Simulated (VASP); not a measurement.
# CdS (F-43m) in VASP: single point with PBE

Aim: the single point of CdS with PBE.

Program: VASP 6.6.1. These are calculated values, not measurements. Logs are shortened: lines on timing, memory, paths and dates and some standing lists are left out, and cuts for length are marked.

### 1 The cell of the first run

The structure is cubic, space group F-43m (No. 216). The conventional cell has a = 5.927 Å, b = 5.927 Å, c = 5.927 Å, α = 90.00°, β = 90.00°, γ = 90.00°. Cd (site symmetry -43m) has 4 S at 2.57 Å within 3.4 Å. S (site symmetry -43m) has 4 Cd at 2.57 Å within 3.4 Å.

### 2 Single point, PBE

INCAR

```
SYSTEM = CdS
PREC     = Accurate       ! precision mode
ENCUT    = 500            ! plane-wave cutoff, eV
EDIFF    = 1E-6           ! SCF threshold, eV
ISMEAR   = 0              ! smearing method
SIGMA    = 0.02           ! smearing width, eV
LREAL    = .FALSE.        ! projectors in reciprocal space
LASPH    = .TRUE.         ! aspherical terms in the spheres
NELM     = 120            ! most SCF steps
ALGO     = Normal         ! electronic algorithm
ISIF     = 2              ! what is computed and relaxed
LWAVE    = .FALSE.        ! write WAVECAR
LCHARG   = .TRUE.         ! write CHGCAR
GGA      = PE             ! functional
LELF     = .TRUE.         ! ELF
LVHAR    = .TRUE.       
NBANDS   = 16             ! bands
GGA_COMPAT= .FALSE.
```

KPOINTS

```
regular mesh
0
G
  8 8 8
  0 0 0
```

POSCAR

```
CdS
1.0
    0.0000000000      2.9633438424      2.9633438424
    2.9633438424      0.0000000000      2.9633438424
    2.9633438424      2.9633438424      0.0000000000
Cd S
1 1
Direct
    0.0000000000      0.0000000000      0.0000000000
    0.2500000000      0.2500000000      0.2500000000
```

Potentials or basis: VASP PAW PBE potentials, release 64 (Cd, S).

Started as:

```
$ cat potpaw_PBE.64/Cd/POTCAR potpaw_PBE.64/S/POTCAR > POTCAR
$ mpirun -np 1 vasp_std > vasp.out
```

OUTCAR:

```text
SYSTEM = CdS
   PREC = Accurate
   ENCUT = 500
   EDIFF = 1E-6
   ISMEAR = 0
   LREAL = .FALSE.
   LASPH = .TRUE.
   NELM = 120
   ISIF = 2
   GGA = PE

 ion  position               nearest neighbor table
   1  0.000  0.000  0.000-   2 2.57   2 2.57   2 2.57   2 2.57
   2  0.250  0.250  0.250-   1 2.57   1 2.57   1 2.57   1 2.57

  LATTYP: Found a face centered cubic cell.
 ALAT       =     5.9266876848

  Lattice vectors:

 A1 = (   0.0000000000,   2.9633438424,   2.9633438424)
 A2 = (   2.9633438424,   0.0000000000,   2.9633438424)
 A3 = (   2.9633438424,   2.9633438424,   0.0000000000)

Analysis of symmetry for initial positions (statically):
=====================================================================
 Subroutine PRICEL returns:
 Original cell was already a primitive cell.

 Routine SETGRP: Setting up the symmetry group for a
 face centered cubic supercell.

 Subroutine GETGRP returns: Found 24 space group operations
 (whereof 24 operations were pure point group operations)
 out of a pool of 48 trial point group operations.

The static configuration has the point symmetry T_d .

Analysis of symmetry for dynamics (positions and initial velocities):
=====================================================================
 Subroutine PRICEL returns:
 Original cell was already a primitive cell.

 Routine SETGRP: Setting up the symmetry group for a
 face centered cubic supercell.

 Subroutine GETGRP returns: Found 24 space group operations
 (whereof 24 operations were pure point group operations)
 out of a pool of 48 trial point group operations.

The dynamic configuration has the point symmetry T_d .

 Subroutine INISYM returns: Found 24 space group operations
 (whereof 24 operations are pure point group operations),
 and found     1 'primitive' translations

----------------------------------------------------------------------------------------

                                     Primitive cell

  volume of cell :      52.0447

  direct lattice vectors                    reciprocal lattice vectors
     0.000000000  2.963343842  2.963343842    -0.168728311  0.168728311  0.168728311
     2.963343842  0.000000000  2.963343842     0.168728311 -0.168728311  0.168728311
     2.963343842  2.963343842  0.000000000     0.168728311  0.168728311 -0.168728311

  length of vectors
     4.190801052  4.190801052  4.190801052     0.292246006  0.292246006  0.292246006

  position of ions in fractional coordinates (direct lattice)
     0.000000000  0.000000000  0.000000000
     0.250000000  0.250000000  0.250000000

  ion indices of the primitive-cell ions
   primitive index   ion index
                 1           1
                 2           2

----------------------------------------------------------------------------------------

 KPOINTS: regular mesh

Automatic generation of k-mesh.
 Grid dimensions read from file:
 generate k-points for:    8    8    8

 Generating k-lattice:

  Cartesian coordinates                     Fractional coordinates (reciprocal lattice)
    -0.021091039  0.021091039  0.021091039     0.125000000  0.000000000  0.000000000
     0.021091039 -0.021091039  0.021091039     0.000000000  0.125000000  0.000000000
     0.021091039  0.021091039 -0.021091039     0.000000000  0.000000000  0.125000000

  Length of vectors
     0.036530751  0.036530751  0.036530751

  Shift w.r.t. Gamma in fractional coordinates (k-lattice)
     0.000000000  0.000000000  0.000000000

 Subroutine IBZKPT returns following result:
 ===========================================

 Found     29 irreducible k-points:

 Following reciprocal coordinates:
            Coordinates               Weight
  0.000000  0.000000  0.000000      1.000000
  0.125000  0.000000  0.000000      8.000000
  0.250000  0.000000  0.000000      8.000000
  0.375000  0.000000  0.000000      8.000000
  0.500000  0.000000  0.000000      4.000000
  0.125000  0.125000  0.000000      6.000000
[... 16 lines left out ...]
  0.500000  0.250000  0.125000     48.000000
 -0.375000  0.250000  0.125000     24.000000
 [... further k-points ...]
   k-points           NKPTS =     29   k-points in BZ     NKDIM =     29   number of bands    NBANDS=     16
   number of dos      NEDOS =    301   number of ions     NIONS =      2
   total plane-waves  NPLWV =  32768
   dimension x,y,z NGX =    32 NGY =   32 NGZ =   32
   dimension x,y,z NGXF=    64 NGYF=   64 NGZF=   64
   ions per type =               1   1
   NGX,Y,Z   is equivalent  to a cutoff of  12.69, 12.69, 12.69 a.u.
   NGXF,Y,Z  is equivalent  to a cutoff of  25.39, 25.39, 25.39 a.u.
 SYSTEM =  CdS
   PREC   = accura    normal or accurate (medium, high low for compatibility)
   ISTART =      0    job   : 0-new  1-cont  2-samecut
   ICHARG =      2    charge: 1-file 2-atom 10-const
   ISPIN  =      1    spin polarized calculation?
   LNONCOLLINEAR =      F non collinear calculations
   LSORBIT =      F    spin-orbit coupling
   LASPH  =      T    aspherical Exc in radial PAW
   ENCUT  =  500.0 eV  36.75 Ry    6.06 a.u.   7.64  7.64  7.64*2*pi/ulx,y,z
   NELM   =    120;   NELMIN=  2; NELMDL= -5     # of ELM steps
   EDIFF  = 0.1E-05   stopping-criterion for ELM
   LREAL  =      F    real-space projection
   EDIFFG = 0.1E-04   stopping-criterion for IOM
   NSW    =      0    number of steps for IOM
   IBRION =     -1    ionic relax: 0-MD 1-quasi-New 2-CG
   NFREE  =      0    steps in history (QN), initial steepest desc. (CG)
   ISIF   =      2    stress and relaxation
   ISYM   =      2    0-nonsym 1-usesym 2-fastsym
   POTIM  = 0.5000    time-step for ionic-motion
   TEBEG  =    0.0;   TEEND  =   0.0 temperature during run
   PSTRESS=    0.0 pullay stress
   NELECT =      18.0000    total number of electrons
   NUPDOWN=      -1.0000    fix difference up-down
   EMIN   =  10.00;   EMAX   =-10.00  energy-range for DOS
   EFERMI =   0.00;   METHOD = LEGACY
   ISMEAR =     0;   SIGMA  =   0.02  broadening in eV -4-tet -1-fermi 0-gaus
   EFERMI_NEDOS =   21; number of points for ismear=-14 and -15
   IALGO  =     38    algorithm
   IMIX   =      4    mixing-type and parameters
     AMIX     =   0.40;   BMIX     =  1.00
     AMIX_MAG =   1.60;   BMIX_MAG =  1.00
  volume/ion in A,a.u.               =      26.02       175.61
  Fermi-wavevector in a.u.,A,eV,Ry     =   1.149142  2.171563 17.966859  1.320527
  Thomas-Fermi vector in A             =   2.285813
   LORBIT       =      0    0 simple, 1 ext, 2 COOP (PROOUT), +10 PAW based schemes
   GGA     = PE    functional components
   LHFCALC =     F    Hartree Fock is set to
   AEXX    =    0.0000 exact exchange contribution
   IVDW    =     0    specifies the selected vdW correction
   LEPSILON=     F    determine dielectric tensor
   LRPA    =     F    only Hartree local field effects (RPA)
 non-spin polarized calculation
 Gauss-broadening in eV      SIGMA  =   0.02
  energy-cutoff  :      500.00
  volume of cell :       52.04
 maximum number of plane-waves:      1363
   NGX = 15   NGY = 15   NGZ = 15

 number of electron      18.0000001 magnetization

 Free energy of the ion-electron system (eV)
  ---------------------------------------------------
  ext. energy  EPLUGINS =         0.00000000
  ---------------------------------------------------
  free energy    TOTEN  =        -6.14711509 eV

  energy without entropy =       -6.14711509  energy(sigma->0) =       -6.14711509

 E-fermi :   1.0607     XC(G=0):  -8.9277

 val. band max:        0.9171485273   @ k =   0.0000   0.0000   0.0000
 cond. band min:       1.9605459835   @ k =   0.0000   0.0000   0.0000
 fundamental gap:      1.0433974562
 Fermi energy:         1.0607438468

 k-point     1 :       0.0000    0.0000    0.0000
  band No.  band energies     occupation
      1     -11.1711      2.00000
      2      -6.6510      2.00000
      3      -6.6510      2.00000
      4      -6.6510      2.00000
      5      -6.2337      2.00000
      6      -6.2337      2.00000
[... 8 lines left out ...]
     15      12.3227      0.00000
     16      12.3227      0.00000

 k-point     2 :       0.1250    0.0000    0.0000
  band No.  band energies     occupation
      1     -11.1152      2.00000
      2      -6.6312      2.00000
      3      -6.6312      2.00000
      4      -6.5993      2.00000
      5      -6.2345      2.00000
      6      -6.2345      2.00000
[... 8 lines left out ...]
     15      11.7442      0.00000
     16      12.7128      0.00000

 k-point     3 :       0.2500    0.0000    0.0000
  band No.  band energies     occupation
      1     -10.9799      2.00000
      2      -6.5883      2.00000
      3      -6.5883      2.00000
      4      -6.4199      2.00000
      5      -6.2298      2.00000
      6      -6.2297      2.00000
[... 8 lines left out ...]
     15      11.5117      0.00000
     16      12.1298      0.00000

 k-point     4 :       0.3750    0.0000    0.0000
  band No.  band energies     occupation
      1     -10.8448      2.00000
      2      -6.5553      2.00000
      3      -6.5553      2.00000
      4      -6.2125      2.00000
      5      -6.2125      2.00000
      6      -6.1068      2.00000
[... 8 lines left out ...]
     15      12.3298      0.00000
     16      12.3298      0.00000

 k-point     5 :       0.5000    0.0000    0.0000
  band No.  band energies     occupation
      1     -10.7892      2.00000
      2      -6.5451      2.00000
      3      -6.5451      2.00000
      4      -6.2009      2.00000
      5      -6.2009      2.00000
      6      -5.8944      2.00000
[... 8 lines left out ...]
     15      13.3565      0.00000
     16      13.3565      0.00000

 k-point     6 :       0.1250    0.1250    0.0000
  band No.  band energies     occupation
      1     -11.0968      2.00000
      2      -6.6121      2.00000
      3      -6.6121      2.00000
      4      -6.6073      2.00000
      5      -6.2474      2.00000
      6      -6.2228      2.00000
[... 8 lines left out ...]
     15      12.4289      0.00000
     16      13.2767      0.00000

 k-point     7 :       0.2500    0.1250    0.0000
  band No.  band energies     occupation
      1     -10.9883      2.00000
      2      -6.5843      2.00000
      3      -6.5660      2.00000
      4      -6.4782      2.00000
      5      -6.2490      2.00000
      6      -6.2120      2.00000
[... 8 lines left out ...]
     15      12.3116      0.00000
     16      13.4709      0.00000

 k-point     8 :       0.3750    0.1250    0.0000
  band No.  band energies     occupation
      1     -10.8537      2.00000
      2      -6.5510      2.00000
      3      -6.5276      2.00000
      4      -6.2915      2.00000
      5      -6.1992      2.00000
      6      -6.1451      2.00000
[... 8 lines left out ...]
     15      12.8127      0.00000
     16      12.9498      0.00000

 k-point     9 :       0.5000    0.1250    0.0000
  band No.  band energies     occupation
      1     -10.7725      2.00000
      2      -6.5340      2.00000
      3      -6.5154      2.00000
      4      -6.2352      2.00000
      5      -6.1980      2.00000
      6      -5.8830      2.00000
[... 8 lines left out ...]
     15      13.1692      0.00000
     16      13.3879      0.00000
[... 172 lines left out ...]
 k-point    19 :       0.5000    0.3750    0.0000
  band No.  band energies     occupation
      1     -10.6891      2.00000
      2      -6.4531      2.00000
      3      -6.3734      2.00000
      4      -6.3544      2.00000
      5      -6.1701      2.00000
      6      -5.8408      2.00000
[... 8 lines left out ...]
     15      13.5185      0.00000
     16      14.3878      0.00000

 k-point    20 :      -0.3750    0.3750    0.0000
  band No.  band energies     occupation
      1     -10.6822      2.00000
      2      -6.4729      2.00000
      3      -6.3956      2.00000
      4      -6.3094      2.00000
      5      -6.1946      2.00000
      6      -5.7225      2.00000
[... 8 lines left out ...]
     15      12.8274      0.00000
     16      14.9447      0.00000

 k-point    21 :       0.5000    0.5000    0.0000
  band No.  band energies     occupation
      1     -10.6712      2.00000
      2      -6.4523      2.00000
      3      -6.3470      2.00000
      4      -6.3470      2.00000
      5      -6.1584      2.00000
      6      -5.8334      2.00000
[... 8 lines left out ...]
     15      13.2630      0.00000
     16      14.2913      0.00000

 k-point    22 :       0.3750    0.2500    0.1250
  band No.  band energies     occupation
      1     -10.8806      2.00000
      2      -6.5414      2.00000
      3      -6.5191      2.00000
      4      -6.3634      2.00000
      5      -6.2237      2.00000
      6      -6.1773      2.00000
[... 8 lines left out ...]
     15      12.8221      0.00000
     16      14.6136      0.00000

 k-point    23 :       0.5000    0.2500    0.1250
  band No.  band energies     occupation
      1     -10.7743      2.00000
      2      -6.5102      2.00000
      3      -6.4879      2.00000
      4      -6.2866      2.00000
      5      -6.2040      2.00000
      6      -5.9626      2.00000
[... 8 lines left out ...]
     15      13.5287      0.00000
     16      13.8892      0.00000

 k-point    24 :      -0.3750    0.2500    0.1250
  band No.  band energies     occupation
      1     -10.7309      2.00000
      2      -6.5058      2.00000
      3      -6.4734      2.00000
      4      -6.2542      2.00000
      5      -6.2099      2.00000
      6      -5.7940      2.00000
[... 8 lines left out ...]
     15      13.0872      0.00000
     16      13.9301      0.00000

 [... further k-points ...]
[... 5 lines left out ...]
  --------------------------------------------------------------------------------------
  -------------------------------------------------------------------------------------
  Total        0.0917765      0.0917765      0.0917765      0.0000000     -0.0000000     -0.0000000
  in kB        2.8253081      2.8253081      2.8253081      0.0000000     -0.0000000     -0.0000000
  external PRESSURE =       2.8253081 kB  Pullay stress =       0.0000000 kB

 VOLUME and BASIS-vectors are now :
 -----------------------------------------------------------------------------
  energy-cutoff  :      500.00
  volume of cell :       52.04
      direct lattice vectors                 reciprocal lattice vectors
     0.000000000  2.963343842  2.963343842    -0.168728311  0.168728311  0.168728311
     2.963343842  0.000000000  2.963343842     0.168728311 -0.168728311  0.168728311
     2.963343842  2.963343842  0.000000000     0.168728311  0.168728311 -0.168728311

 POSITION                                       TOTAL-FORCE (eV/Angst)
 -----------------------------------------------------------------------------------
      0.00000      0.00000      0.00000         0.000000     -0.000000     -0.000000
      1.48167      1.48167      1.48167        -0.000000      0.000000      0.000000
 -----------------------------------------------------------------------------------
    total drift:                               -0.000000     -0.000000      0.000000

  FREE ENERGIE OF THE ION-ELECTRON SYSTEM (eV)
  ---------------------------------------------------
  free  energy   TOTEN  =        -6.1471150890 eV

  energy  without entropy=       -6.1471150890  energy(sigma->0) =       -6.14711509
```

It took 17 s on 1 thread of Intel Xeon 8481C, shared host; peak memory 0.18 GiB.

What came out:

- Free energy: -6.1471 eV
- Pressure: 0.3 GPa
- Band gap on the k mesh: 1.04 eV
